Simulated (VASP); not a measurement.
Runs of VASP 6.6.1 on PaGeRu. The structure is that of space group P-6m2 (No. 187), or close to it. The cells are those of the table. 

```tsv
task	cell	k mesh	cutoff (eV)	gap on the mesh (eV)	pressure (GPa)	moment (μB)
single point	a = 4.210, b = 4.210, c = 4.535 Å, angles 90.0, 90.0, 120.0°, 3 atoms	6 × 6 × 4	520	none	-16.3	0.57
relaxation of shape and atoms at fixed volume	relaxed from a = 4.409, b = 4.409, c = 3.243 Å, angles 90.0, 90.0, 120.0°, 3 atoms	8 × 8 × 10	600	none	0.6	0.00
single point	a = 4.466, b = 4.466, c = 4.030 Å, angles 90.0, 90.0, 120.0°, 3 atoms	6 × 6 × 4	520	none	-20.7	(b)
relaxation of shape and atoms at fixed volume	relaxed from a = 4.210, b = 4.210, c = 4.535 Å, angles 90.0, 90.0, 120.0°, 3 atoms	6 × 6 × 4	600	none	-20.6	0.28
single point	a = 4.398, b = 4.398, c = 3.269 Å, angles 90.0, 90.0, 120.0°, 3 atoms	8 × 8 × 10	520	none	(a)	0.00
```

Alike in all rows: level PBEsol; potentials or basis VASP PAW PBE potentials, release 64 (Pa, Ru_pv, Ge_d); spin collinear; smearing gaussian 0.05 eV.

Question: Fill in the values left out.

Answer: (a) 0.1; (b) 0.23.

Caveats: some runs use coarse meshes; the PAW data sets were made with another functional, which shifts forces and pressure a little; spin-orbit coupling is left out, which moves the levels of the heavy elements; a moment this small can come from the mesh or the smearing (at least some runs); the stress differs along the axes, from -25 to -12 GPa (at least some runs).

A k mesh can miss the band edges, and the runs leave out spin-orbit coupling on Ge, Pa, Ru.

A gap of «none» marks levels without a gap at the run's occupations.

Wall time of the runs with 3 atoms in the input: PBEsol single point (3 runs), 61 s to 1.8 min each; PBEsol cell relaxation (2 runs), 3.3 to 14 min each. They ran on one MPI rank of AMD EPYC 7R43 (Zen 3) or Intel Xeon 6975P-C (Granite Rapids). Launch command: `mpirun -np 1 vasp_std > vasp.out`. This isn't a like-for-like benchmark. The hosts were shared with other jobs, which can slow a run.
